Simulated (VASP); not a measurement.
Si20H8Cl3, 31 atoms in the cell. The cell holds a slab with vacuum, 31 atoms: a = 7.679 Å, b = 7.679 Å, c = 21.220 Å, α = 90.00°, β = 90.00°, γ = 90.00°. 

| Property | Result |
| --- | --- |
| Program | VASP 6.6.1 |
| Task | single point |
| Functional | PBE |
| Potentials or basis | VASP PAW PBE potentials, release 64 (H, Si, Cl) |
| Cutoff | 400 eV |
| k mesh | 1 × 1 × 1 |
| Occupations | fermi-dirac, width 0.02 eV |
| Spin | no spin polarisation |
| Dipole correction | no |
| Further INCAR settings | LREAL = Auto; ALGO = Normal; EDIFF = 1e-06; NBANDS = 76; NELMDL = -8 |

Potentials or basis: VASP PAW PBE potentials, release 64 (H, Si, Cl).

Command:

```console
$ cat potpaw_PBE.64/H/POTCAR potpaw_PBE.64/Si/POTCAR potpaw_PBE.64/Cl/POTCAR > POTCAR
$ mpirun -np 1 vasp_gam > vasp.out
```

Hardware: 1 thread of Intel(R) Xeon(R) Processor (Emerald Rapids), with other jobs on the host.

Task: Estimate the wall time of this run.

Result: Wall time 5.5 min on 1 thread of Intel(R) Xeon(R) Processor (Emerald Rapids) (shared host), peak memory 0.71 GiB. Counts: scf iterations 30, k points 1.
